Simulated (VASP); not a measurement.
# WC in VASP: notebook

Runs on WC. Level: PBE. Tasks: single point, relaxation of cell and atoms.

Everything below comes from runs of VASP 6.6.1. Logs are shortened: lines on timing, memory, paths and dates and some standing lists are left out, and cuts for length are marked.

**1. The cell of the first run**

Symmetry: R-3m, No. 166, trigonal system. Conventional cell: a = 3.069 Å, b = 3.069 Å, c = 7.721 Å, α = 90.00°, β = 90.00°, γ = 120.00°. W (site symmetry -3m) has 6 C at 2.19 Å within 2.9 Å. C (site symmetry -3m) has 6 W at 2.19 Å within 2.9 Å.

**2. Single point, PBE**

File INCAR:

```
SYSTEM = WC
PREC     = Accurate       ! precision mode
ENCUT    = 600            ! plane-wave cutoff, eV
EDIFF    = 1E-6           ! SCF threshold, eV
ISMEAR   = 0              ! smearing method
SIGMA    = 0.1            ! smearing width, eV
LREAL    = .FALSE.        ! projectors in reciprocal space
LASPH    = .TRUE.         ! aspherical terms in the spheres
NELM     = 120            ! most SCF steps
ALGO     = Normal         ! electronic algorithm
ISIF     = 2              ! what is computed and relaxed
LWAVE    = .FALSE.        ! write WAVECAR
LCHARG   = .FALSE.        ! write CHGCAR
GGA      = PE             ! functional
NBANDS   = 16             ! bands
GGA_COMPAT= .FALSE.
```

File KPOINTS:

```
Automatic mesh
0
G
  6 6 6
  0 0 0
```

File POSCAR:

```
WC
1.0
    1.5346471295      0.8860289333      2.5736314289
   -1.5346471295      0.8860289333      2.5736314289
    0.0000000000     -1.7720578667      2.5736314289
W C
1 1
Direct
    0.0000000000      0.0000000000      0.0000000000
    0.5000000000      0.5000000000      0.5000000000
```

Potentials or basis: VASP PAW PBE potentials, release 64 (W_sv, C).

Run with:

```bash
$ cat potpaw_PBE.64/W_sv/POTCAR potpaw_PBE.64/C/POTCAR > POTCAR
$ mpirun -np 1 vasp_std > vasp.out
```

OUTCAR:

```text
SYSTEM = WC
   PREC = Accurate
   ENCUT = 600
   EDIFF = 1E-6
   ISMEAR = 0
   LREAL = .FALSE.
   LASPH = .TRUE.
   NELM = 120
   ISIF = 2
   GGA = PE

 ion  position               nearest neighbor table
   1  0.000  0.000  0.000-   2 2.19   2 2.19   2 2.19   2 2.19   2 2.19   2 2.19
   2  0.500  0.500  0.500-   1 2.19   1 2.19   1 2.19   1 2.19   1 2.19   1 2.19

  LATTYP: Found a trigonal (rhomboedric) cell.
 ALAT       =     3.1247028362
 COS(alpha) =     0.5175752114

  Lattice vectors:

 A1 = (   1.5346471295,   0.8860289333,   2.5736314289)
 A2 = (  -1.5346471295,   0.8860289333,   2.5736314289)
 A3 = (   0.0000000000,  -1.7720578667,   2.5736314289)

Analysis of symmetry for initial positions (statically):
=====================================================================
 Subroutine PRICEL returns:
 Original cell was already a primitive cell.

 Routine SETGRP: Setting up the symmetry group for a
 trigonal (rhombohedral) supercell.

 Subroutine GETGRP returns: Found 12 space group operations
 (whereof 12 operations were pure point group operations)
 out of a pool of 12 trial point group operations.

The static configuration has the point symmetry D_3d.

Analysis of symmetry for dynamics (positions and initial velocities):
=====================================================================
 Subroutine PRICEL returns:
 Original cell was already a primitive cell.

 Routine SETGRP: Setting up the symmetry group for a
 trigonal (rhombohedral) supercell.

 Subroutine GETGRP returns: Found 12 space group operations
 (whereof 12 operations were pure point group operations)
 out of a pool of 12 trial point group operations.

The dynamic configuration has the point symmetry D_3d.

 Subroutine INISYM returns: Found 12 space group operations
 (whereof 12 operations are pure point group operations),
 and found     1 'primitive' translations

----------------------------------------------------------------------------------------

                                     Primitive cell

  volume of cell :      20.9968

  direct lattice vectors                    reciprocal lattice vectors
     1.534647129  0.886028933  2.573631429     0.325807797  0.188105219  0.129518675
    -1.534647129  0.886028933  2.573631429    -0.325807797  0.188105219  0.129518675
     0.000000000 -1.772057867  2.573631429     0.000000000 -0.376210438  0.129518675

  length of vectors
     3.124702836  3.124702836  3.124702836     0.397881114  0.397881114  0.397881114

  position of ions in fractional coordinates (direct lattice)
     0.000000000  0.000000000  0.000000000
     0.500000000  0.500000000  0.500000000

  ion indices of the primitive-cell ions
   primitive index   ion index
                 1           1
                 2           2

----------------------------------------------------------------------------------------

 KPOINTS: Automatic mesh

Automatic generation of k-mesh.
 Grid dimensions read from file:
 generate k-points for:    6    6    6

 Generating k-lattice:

  Cartesian coordinates                     Fractional coordinates (reciprocal lattice)
     0.054301299  0.031350870  0.021586446     0.166666667  0.000000000 -0.000000000
    -0.054301299  0.031350870  0.021586446     0.000000000  0.166666667 -0.000000000
     0.000000000 -0.062701740  0.021586446     0.000000000  0.000000000  0.166666667

  Length of vectors
     0.066313519  0.066313519  0.066313519

  Shift w.r.t. Gamma in fractional coordinates (k-lattice)
     0.000000000  0.000000000  0.000000000

 Subroutine IBZKPT returns following result:
 ===========================================

 Found     32 irreducible k-points:

 Following reciprocal coordinates:
            Coordinates               Weight
  0.000000  0.000000  0.000000      1.000000
  0.166667 -0.000000 -0.000000      6.000000
  0.333333 -0.000000 -0.000000      6.000000
  0.500000 -0.000000 -0.000000      3.000000
  0.166667  0.166667 -0.000000      6.000000
  0.333333  0.166667 -0.000000     12.000000
[... 16 lines left out ...]
  0.500000  0.500000  0.166667      6.000000
 -0.333333  0.500000  0.166667     12.000000
 [... further k-points ...]
   k-points           NKPTS =     32   k-points in BZ     NKDIM =     32   number of bands    NBANDS=     16
   number of dos      NEDOS =    301   number of ions     NIONS =      2
   total plane-waves  NPLWV =  21952
   dimension x,y,z NGX =    28 NGY =   28 NGZ =   28
   dimension x,y,z NGXF=    56 NGYF=   56 NGZF=   56
   ions per type =               1   1
   NGX,Y,Z   is equivalent  to a cutoff of  14.90, 14.90, 14.90 a.u.
   NGXF,Y,Z  is equivalent  to a cutoff of  29.79, 29.79, 29.79 a.u.
 SYSTEM =  WC
   PREC   = accura    normal or accurate (medium, high low for compatibility)
   ISTART =      0    job   : 0-new  1-cont  2-samecut
   ICHARG =      2    charge: 1-file 2-atom 10-const
   ISPIN  =      1    spin polarized calculation?
   LNONCOLLINEAR =      F non collinear calculations
   LSORBIT =      F    spin-orbit coupling
   LASPH  =      T    aspherical Exc in radial PAW
   ENCUT  =  600.0 eV  44.10 Ry    6.64 a.u.   6.24  6.24  6.24*2*pi/ulx,y,z
   NELM   =    120;   NELMIN=  2; NELMDL= -5     # of ELM steps
   EDIFF  = 0.1E-05   stopping-criterion for ELM
   LREAL  =      F    real-space projection
   EDIFFG = 0.1E-04   stopping-criterion for IOM
   NSW    =      0    number of steps for IOM
   IBRION =     -1    ionic relax: 0-MD 1-quasi-New 2-CG
   NFREE  =      0    steps in history (QN), initial steepest desc. (CG)
   ISIF   =      2    stress and relaxation
   ISYM   =      2    0-nonsym 1-usesym 2-fastsym
   POTIM  = 0.5000    time-step for ionic-motion
   TEBEG  =    0.0;   TEEND  =   0.0 temperature during run
   PSTRESS=    0.0 pullay stress
   NELECT =      18.0000    total number of electrons
   NUPDOWN=      -1.0000    fix difference up-down
   EMIN   =  10.00;   EMAX   =-10.00  energy-range for DOS
   EFERMI =   0.00;   METHOD = LEGACY
   ISMEAR =     0;   SIGMA  =   0.10  broadening in eV -4-tet -1-fermi 0-gaus
   EFERMI_NEDOS =   21; number of points for ismear=-14 and -15
   IALGO  =     38    algorithm
   IMIX   =      4    mixing-type and parameters
     AMIX     =   0.40;   BMIX     =  1.00
     AMIX_MAG =   1.60;   BMIX_MAG =  1.00
  volume/ion in A,a.u.               =      10.50        70.85
  Fermi-wavevector in a.u.,A,eV,Ry     =   1.555181  2.938866 32.906894  2.418588
  Thomas-Fermi vector in A             =   2.659160
   LORBIT       =      0    0 simple, 1 ext, 2 COOP (PROOUT), +10 PAW based schemes
   GGA     = PE    functional components
   LHFCALC =     F    Hartree Fock is set to
   AEXX    =    0.0000 exact exchange contribution
   IVDW    =     0    specifies the selected vdW correction
   LEPSILON=     F    determine dielectric tensor
   LRPA    =     F    only Hartree local field effects (RPA)
 non-spin polarized calculation
 Gauss-broadening in eV      SIGMA  =   0.10
  energy-cutoff  :      600.00
  volume of cell :       21.00
 maximum number of plane-waves:       714
 NGX is ok and might be reduce to    28
   NGX = 13   NGY = 13   NGZ = 13

 number of electron      18.0000001 magnetization

 Free energy of the ion-electron system (eV)
  ---------------------------------------------------
  ext. energy  EPLUGINS =         0.00000000
  ---------------------------------------------------
  free energy    TOTEN  =       -21.49782061 eV

  energy without entropy =      -21.49179308  energy(sigma->0) =      -21.49480685

 E-fermi :  12.4728     XC(G=0): -13.7384

 val. band max:       12.3570111062   @ k =   0.5000   0.3333   0.3333
 cond. band min:      12.4869111026   @ k =   0.3333  -0.0000  -0.0000
 fundamental gap:      0.1298999964
 Fermi energy:        12.4727736371

 k-point     1 :       0.0000    0.0000    0.0000
  band No.  band energies     occupation
      1     -62.9633      2.00000
      2     -26.9706      2.00000
      3     -26.9504      2.00000
      4     -26.9504      2.00000
      5      -3.3803      2.00000
      6       9.4589      2.00000
[... 8 lines left out ...]
     15      22.1543      0.00000
     16      35.4900      0.00000

 k-point     2 :       0.1667   -0.0000   -0.0000
  band No.  band energies     occupation
      1     -62.9535      2.00000
      2     -27.1101      2.00000
      3     -26.9836      2.00000
      4     -26.9701      2.00000
      5      -2.6155      2.00000
      6       7.7705      2.00000
[... 8 lines left out ...]
     15      23.8103      0.00000
     16      31.0773      0.00000

 k-point     3 :       0.3333   -0.0000   -0.0000
  band No.  band energies     occupation
      1     -62.9338      2.00000
      2     -27.4139      2.00000
      3     -27.0136      2.00000
      4     -27.0092      2.00000
      5      -0.6692      2.00000
      6       4.8391      2.00000
[... 8 lines left out ...]
     15      25.3913      0.00000
     16      26.7831      0.00000

 k-point     4 :       0.5000   -0.0000   -0.0000
  band No.  band energies     occupation
      1     -62.9240      2.00000
      2     -27.5605      2.00000
      3     -27.0285      2.00000
      4     -27.0283      2.00000
      5       1.2777      2.00000
      6       2.6563      2.00000
[... 8 lines left out ...]
     15      23.9633      0.00000
     16      24.4443      0.00000

 k-point     5 :       0.1667    0.1667   -0.0000
  band No.  band energies     occupation
      1     -62.9507      2.00000
      2     -27.0997      2.00000
      3     -27.0186      2.00000
      4     -27.0024      2.00000
      5      -2.4346      2.00000
      6       6.7649      2.00000
[... 8 lines left out ...]
     15      24.3988      0.00000
     16      30.6709      0.00000

 k-point     6 :       0.3333    0.1667   -0.0000
  band No.  band energies     occupation
      1     -62.9345      2.00000
      2     -27.3168      2.00000
      3     -27.0614      2.00000
      4     -27.0504      2.00000
      5      -1.1353      2.00000
      6       5.1633      2.00000
[... 8 lines left out ...]
     15      25.0991      0.00000
     16      27.1260      0.00000
[... 267 lines left out ...]
 k-point    21 :      -0.3333    0.3333    0.1667
  band No.  band energies     occupation
      1     -62.9156      2.00000
      2     -27.4254      2.00000
      3     -27.2425      2.00000
      4     -27.1176      2.00000
      5       0.0658      2.00000
      6       4.7084      2.00000
[... 8 lines left out ...]
     15      24.4695      0.00000
     16      25.8158      0.00000

 k-point    22 :      -0.1667    0.3333    0.1667
  band No.  band energies     occupation
      1     -62.9212      2.00000
      2     -27.4081      2.00000
      3     -27.1889      2.00000
      4     -27.0791      2.00000
      5      -0.3138      2.00000
      6       4.7715      2.00000
[... 8 lines left out ...]
     15      23.6647      0.00000
     16      25.6787      0.00000

 k-point    23 :       0.5000    0.5000    0.1667
  band No.  band energies     occupation
      1     -62.9171      2.00000
      2     -27.4248      2.00000
      3     -27.2181      2.00000
      4     -27.1199      2.00000
      5      -0.7179      2.00000
      6       5.8093      2.00000
[... 8 lines left out ...]
     15      24.1328      0.00000
     16      27.5021      0.00000

 k-point    24 :      -0.3333    0.5000    0.1667
  band No.  band energies     occupation
      1     -62.9128      2.00000
      2     -27.4155      2.00000
      3     -27.2488      2.00000
      4     -27.1732      2.00000
      5      -0.5187      2.00000
      6       6.3731      2.00000
[... 8 lines left out ...]
     15      24.4081      0.00000
     16      26.8832      0.00000

 [... further k-points ...]

------------------------ aborting loop because EDIFF is reached ----------------------------------------

  FORCE on cell =-STRESS in cart. coord.  units (eV):
  Direction    XX          YY          ZZ          XY          YZ          ZX
  --------------------------------------------------------------------------------------
  -------------------------------------------------------------------------------------
  Total        0.3637104      0.3637104     -0.0560642      0.0000000      0.0000000     -0.0000000
  in kB       27.7531519     27.7531519     -4.2780154      0.0000000      0.0000000     -0.0000000
  external PRESSURE =      17.0760961 kB  Pullay stress =       0.0000000 kB

 VOLUME and BASIS-vectors are now :
 -----------------------------------------------------------------------------
  energy-cutoff  :      600.00
  volume of cell :       21.00
      direct lattice vectors                 reciprocal lattice vectors
     1.534647129  0.886028933  2.573631429     0.325807797  0.188105219  0.129518675
    -1.534647129  0.886028933  2.573631429    -0.325807797  0.188105219  0.129518675
     0.000000000 -1.772057867  2.573631429     0.000000000 -0.376210438  0.129518675

 POSITION                                       TOTAL-FORCE (eV/Angst)
 -----------------------------------------------------------------------------------
      0.00000      0.00000      0.00000        -0.000000      0.000000      0.000000
      0.00000     -0.00000      3.86045         0.000000      0.000000     -0.000000
 -----------------------------------------------------------------------------------
    total drift:                                0.000000      0.000000      0.000000

  FREE ENERGIE OF THE ION-ELECTRON SYSTEM (eV)
  ---------------------------------------------------
  free  energy   TOTEN  =       -21.4978206142 eV

  energy  without entropy=      -21.4917930769  energy(sigma->0) =      -21.49480685
```

It took 9.8 s on 1 thread of Intel Xeon 6975P-C (Granite Rapids), shared host; peak memory 0.16 GiB.

What came out:

```yaml
Free_energy: -21.4978 eV
Pressure: 1.7 GPa
Band_gap_on_the_k_mesh: zero (band 9 reaches 13.40 eV, above the bottom of band 10 at 10.71 eV)
```

Stress tensor (GPa, compression positive):
```
 2.78  0.00  0.00
 0.00  2.78  0.00
 0.00  0.00 -0.43
```

Levels at points of the mesh, in eV from the Fermi level:
```csv
k point,band 7,band 8,band 9,band 10,band 11,band 12
"(0.00, 0.00, 0.00)",-2.65,-2.65,-1.24,-1.01,-1.01,-0.95
"(0.50, 0.00, 0.00)",-6.82,-6.51,0.86,1.27,2.45,4.86
"(0.50, 0.50, 0.00)",-5.62,-2.63,-2.41,0.85,2.27,2.29
"(0.50, 0.50, 0.50)",-6.44,-6.44,0.93,0.93,2.18,5.11
```

Caveat: the k points lie up to 0.42 Å⁻¹ apart; spin-orbit coupling is left out, which moves the levels of the heavy elements.

**3. Single point, PBE**

File INCAR:

```
PREC = Accurate ; ENCUT = 600
EDIFF = 1E-6 ; ISMEAR = 0
SIGMA = 0.2 ; LREAL = False
LASPH = True ; NELM = 120
ALGO = Normal ; ISIF = 2
LWAVE = False ; LCHARG = False
GGA = PE ; NBANDS = 16
GGA_COMPAT = False
```

File KPOINTS:

```
regular mesh
0
Gamma
  7 7 7
```

File POSCAR:

```
WC
1.0
   -1.5491243765      1.5491243765      2.1893800093
    1.5491243765     -1.5491243765      2.1893800093
    1.5491243765      1.5491243765     -2.1893800093
W C
1 1
Direct
    0.0000000000      0.0000000000      0.0000000000
    0.5000000000      0.5000000000      0.0000000000
```

Potentials or basis: VASP PAW PBE potentials, release 64 (W_sv, C).

Run with:

```bash
$ cat potpaw_PBE.64/W_sv/POTCAR potpaw_PBE.64/C/POTCAR > POTCAR
$ mpirun -np 1 vasp_std > vasp.out
```

It took 11 s on 1 thread of Intel Xeon 6975P-C (Granite Rapids), shared host; peak memory 0.17 GiB.

The run converged. Its results:

| Item | Value |
| --- | --- |
| Free energy | -21.5875 eV |
| Pressure | 0.5 GPa |
| Band gap on the k mesh | zero (band 9 reaches 13.23 eV, above the bottom of band 10 at 10.47 eV) |

Stress tensor (GPa, compression positive):
```
0.38 0.00 0.00
0.00 0.38 0.00
0.00 0.00 0.76
```

Levels at points of the mesh, in eV from the Fermi level:
```
           k point  band 7  band 8  band 9  band 10  band 11  band 12
(0.00, 0.00, 0.00)   -2.57   -2.56   -0.87    -0.87    -0.87    -0.78
```

Caveat: the k points lie up to 0.41 Å⁻¹ apart; spin-orbit coupling is left out, which moves the levels of the heavy elements.

(Continued in part 2 of 2.)
